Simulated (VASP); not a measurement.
# Ni (P6_3/mmc) in VASP: further runs, part 2 of 2

VASP 6.6.1. Earlier steps stand in the parts before.

### 4 Single point, LDA (10.85 Å³/atom)

This run uses another cell than the first one, of 10.85 Å³/atom.

Contents of INCAR:

```
SYSTEM = Ni
PREC = Accurate
ENCUT = 520
EDIFF = 1E-7
ISMEAR = -1
SIGMA = 0.1
LREAL = .FALSE.
LASPH = .TRUE.
NELM = 60
ALGO = Normal
ISIF = 2
LWAVE = .FALSE.
LCHARG = .FALSE.
GGA = CA
NBANDS = 17
```

Contents of KPOINTS:

```
Automatic mesh
0
G
  17 17 9
  0 0 0
```

Contents of POSCAR:

```
Ni
1.0
    2.4789977138      0.0000000000      0.0000000000
   -1.2394988569      2.1468749961      0.0000000000
    0.0000000000      0.0000000000      4.0764078532
Ni
2
Direct
    0.3333333333      0.6666666667      0.2500000000
    0.6666666667      0.3333333333      0.7500000000
```

Potentials or basis: VASP PAW LDA potentials, release 64 (Ni).

Run with:

```bash
cat potpaw_LDA.64/Ni/POTCAR > POTCAR
mpirun -np 1 vasp_std > vasp.out
```

OUTCAR:

```text
SYSTEM = Ni
   PREC = Accurate
   ENCUT = 520
   EDIFF = 1E-7
   ISMEAR = -1
   LREAL = .FALSE.
   LASPH = .TRUE.
   NELM = 60
   ISIF = 2
   GGA = CA

 ion  position               nearest neighbor table
   1  0.333  0.667  0.250-   2 2.49   2 2.49   2 2.49   2 2.49   2 2.49   2 2.49
   2  0.667  0.333  0.750-   1 2.49   1 2.49   1 2.49   1 2.49   1 2.49   1 2.49

  LATTYP: Found a hexagonal cell.
 ALAT       =     2.4789977138
 C/A-ratio  =     1.6443774153

  Lattice vectors:

 A1 = (   2.4789977138,   0.0000000000,   0.0000000000)
 A2 = (  -1.2394988569,   2.1468749961,   0.0000000000)
 A3 = (   0.0000000000,   0.0000000000,   4.0764078532)

Analysis of symmetry for initial positions (statically):
=====================================================================
 Subroutine PRICEL returns:
 Original cell was already a primitive cell.

 Routine SETGRP: Setting up the symmetry group for a
 hexagonal supercell.

 Subroutine GETGRP returns: Found 24 space group operations
 (whereof 12 operations were pure point group operations)
 out of a pool of 24 trial point group operations.

The static configuration has the point symmetry D_3d.
 The point group associated with its full space group is D_6h.

Analysis of symmetry for dynamics (positions and initial velocities):
=====================================================================
 Subroutine PRICEL returns:
 Original cell was already a primitive cell.

 Routine SETGRP: Setting up the symmetry group for a
 hexagonal supercell.

 Subroutine GETGRP returns: Found 24 space group operations
 (whereof 12 operations were pure point group operations)
 out of a pool of 24 trial point group operations.
[... 107 lines left out ...]
   NFREE  =      0    steps in history (QN), initial steepest desc. (CG)
   ISIF   =      2    stress and relaxation
   ISYM   =      2    0-nonsym 1-usesym 2-fastsym
   POTIM  = 0.5000    time-step for ionic-motion
   TEBEG  =    0.0;   TEEND  =   0.0 temperature during run
   PSTRESS=    0.0 pullay stress
   NELECT =      20.0000    total number of electrons
   NUPDOWN=      -1.0000    fix difference up-down
   EMIN   =  10.00;   EMAX   =-10.00  energy-range for DOS
   EFERMI =   0.00;   METHOD = LEGACY
   ISMEAR =    -1;   SIGMA  =   0.10  broadening in eV -4-tet -1-fermi 0-gaus
   EFERMI_NEDOS =   21; number of points for ismear=-14 and -15
   IALGO  =     38    algorithm
   IMIX   =      4    mixing-type and parameters
     AMIX     =   0.40;   BMIX     =  1.00
     AMIX_MAG =   1.60;   BMIX_MAG =  1.00
  volume/ion in A,a.u.               =      10.85        73.20
  Fermi-wavevector in a.u.,A,eV,Ry     =   1.593302  3.010903 34.539886  2.538610
  Thomas-Fermi vector in A             =   2.691553
   LORBIT       =      0    0 simple, 1 ext, 2 COOP (PROOUT), +10 PAW based schemes
   GGA     = CA    functional components
   LHFCALC =     F    Hartree Fock is set to
   AEXX    =    0.0000 exact exchange contribution
   IVDW    =     0    specifies the selected vdW correction
   LEPSILON=     F    determine dielectric tensor
   LRPA    =     F    only Hartree local field effects (RPA)
 non-spin polarized calculation
  energy-cutoff  :      520.00
  volume of cell :       21.70
 maximum number of plane-waves:       598
   NGX =  9   NGY =  9   NGZ = 15

 number of electron      20.0000010 magnetization

 Free energy of the ion-electron system (eV)
  ---------------------------------------------------
  ext. energy  EPLUGINS =         0.00000000
  ---------------------------------------------------
  free energy    TOTEN  =       -13.04636518 eV

  energy without entropy =      -12.85809103  energy(sigma->0) =      -12.95222811

 E-fermi :   8.9568     XC(G=0): -13.6278

 val. band max:        8.9561711259   @ k =   0.3529   0.0000   0.0000
 cond. band min:       8.9578281117   @ k =   0.4118   0.0588   0.4444
 fundamental gap:      0.0016569858
 Fermi energy:         8.9568338068

 k-point     1 :       0.0000    0.0000    0.0000
  band No.  band energies     occupation
      1       0.0841      2.00000
      2       4.4611      2.00000
      3       7.0204      2.00000
      4       7.1177      2.00000
      5       7.1177      2.00000
      6       7.3926      2.00000
[... 457 lines left out ...]
      4       6.0779      2.00000
      5       7.0322      2.00000
      6       7.0955      2.00000
[... 9 lines left out ...]
     16      28.9872      0.00000
     17      29.3711      0.00000

 [... further k-points ...]
[... 5 lines left out ...]
  --------------------------------------------------------------------------------------
  -------------------------------------------------------------------------------------
  Total       -2.1712154     -2.1712154     -2.1774124      0.0000000      0.0000000      0.0000000
  in kB     -160.3441002   -160.3441002   -160.8017480      0.0000000      0.0000000      0.0000000
  external PRESSURE =    -160.4966495 kB  Pullay stress =       0.0000000 kB

 VOLUME and BASIS-vectors are now :
 -----------------------------------------------------------------------------
  energy-cutoff  :      520.00
  volume of cell :       21.70
      direct lattice vectors                 reciprocal lattice vectors
     2.478997714  0.000000000  0.000000000     0.403388835  0.232896653  0.000000000
    -1.239498857  2.146874996  0.000000000     0.000000000  0.465793305  0.000000000
     0.000000000  0.000000000  4.076407853     0.000000000  0.000000000  0.245314021

 POSITION                                       TOTAL-FORCE (eV/Angst)
 -----------------------------------------------------------------------------------
     -0.00000      1.43125      1.01910        -0.000000     -0.000000      0.000000
      1.23950      0.71562      3.05731         0.000000      0.000000      0.000000
 -----------------------------------------------------------------------------------
    total drift:                               -0.000000      0.000000     -0.000000

  FREE ENERGIE OF THE ION-ELECTRON SYSTEM (eV)
  ---------------------------------------------------
  free  energy   TOTEN  =       -13.0463651816 eV

  energy  without entropy=      -12.8580910315  energy(sigma->0) =      -12.95222811
```

Run time: 76 s. Hardware: 1 thread of Intel Xeon 8259CL, shared host; peak memory 0.16 GiB.

What came out:

```yaml
Free_energy: -13.0464 eV
Pressure: -16.0 GPa
Band_gap_on_the_k_mesh: zero (bands 10 and 11 overlap by 0.48 eV)
```

Caveat: the cell stands under tension; the run has no spin polarisation.

### 5 The runs side by side

| cell | k mesh | gap on the mesh (eV) | pressure (GPa) |
| --- | --- | --- | --- |
| a = 2.416, b = 2.416, c = 3.973 Å, angles 90.0, 90.0, 120.0°, 2 atoms | 14 × 14 × 8 | none | -0.1 |
| a = 2.384, b = 2.384, c = 3.919 Å, angles 90.0, 90.0, 120.0°, 2 atoms | 17 × 17 × 9 | none | 11.1 |
| a = 2.479, b = 2.479, c = 4.076 Å, angles 90.0, 90.0, 120.0°, 2 atoms | 17 × 17 × 9 | none | -16.0 |

Alike in all rows: task single point; level LDA; potentials or basis VASP PAW LDA potentials, release 64 (Ni); no spin polarisation; cutoff (eV) 520; smearing fermi-dirac 0.1 eV.

Caveats: the run has no spin polarisation; the cell stands under pressure (at least some runs); the cell stands under tension (at least some runs).

Total energies depend on the potentials used, so only differences within one code and one set of settings carry meaning.
